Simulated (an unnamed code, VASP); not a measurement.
## KBr: VASP beside the unnamed code

The input POSCAR:

```
KBr
1.0
    0.0000000000      3.1995479129      3.3305686952
    3.1995479129      0.0000000000      3.3305686952
    3.1995479129      3.1995479129      0.0000000000
K Br
1 1
Direct
    0.0000000000      0.0000000000      0.0000000000
    0.5000000000      0.5000000000      0.5000000000
```

INCAR.step1

```
SYSTEM = KBr
PREC = Accurate
ENCUT = 520
EDIFF = 1E-5
ISMEAR = 0
SIGMA = 0.01
LREAL = .False.
LASPH = .True.
NELM = 80
ALGO = Normal
ISIF = 2
LWAVE = .True.
NBANDS = 15
GGA = PE
```

Contents of INCAR.step2:

```
SYSTEM = KBr
PREC = Accurate
ENCUT = 520
EDIFF = 1E-6
ISMEAR = 0
SIGMA = 0.01
LREAL = .False.
LASPH = .True.
NELM = 80
ALGO = Normal
ISIF = 2
LWAVE = .False.
LCHARG = .True.
GGA = PE
LHFCALC = .True.
HFSCREEN = 0.2079
PRECFOCK = Normal
LELF = .True.
LVHAR = .True.
NBANDS = 15
ISTART = 1
```

The input KPOINTS:

```
regular mesh
0
Gamma
  4 4 4
  0 0 0
```

Input for the unnamed code:

```yaml
crystal:
  lattice:
    - [0.0, 3.1995479129, 3.3305686952]
    - [3.1995479129, 0.0, 3.3305686952]
    - [3.1995479129, 3.1995479129, 0.0]
  atoms:
    - { symbol: K, position: [0.0, 0.0, 0.0] }
    - { symbol: Br, position: [0.5, 0.5, 0.5] }
kpoints:
  mp_grid: { grid: [4, 4, 4] }
  band_path:
    path:
      - [0.0, 0.0, 0.0]
      - [0.5, 0.0, 0.5]
      - [0.625, 0.25, 0.625]
      - [0.375, 0.375, 0.75]
      - [0.5, 0.5, 0.5]
      - [0.5, 0.25, 0.75]
    npoints: 1
hamiltonian:
  xc: hse06
scf:
  occupations: { method: fixed }
  n_extra_bands: 4
output:
  forces: true
  stress: true
  eigenvalues: true
```

Change from the starting cell: epitaxial_xy strain -3.1%.

Alike in both runs: task single point; functional HSE06; k mesh 4 × 4 × 4; no spin polarisation.

```csv
,VASP,unnamed code
version,VASP 6.6.1,unnamed code
potentials or method,"VASP PAW PBE potentials, release 64 (K_sv, Br)","plane waves, PAW"
plane-wave cutoff (eV),520,420
occupations,"gaussian, width 0.01 eV",fixed
valence electrons in the cell,16,16
```

```tsv
	VASP	unnamed code	unnamed code less VASP
gap on the k mesh at the Fermi level (eV)	5.74	5.75	+0.004
pressure (GPa)	1.6	1.5	-0.04
traceless stress, the component that is largest in VASP (GPa)	-1.08	-1.06	+0.015
```

The unnamed code's warnings: stress exchange threshold loose, stress scf threshold loose.
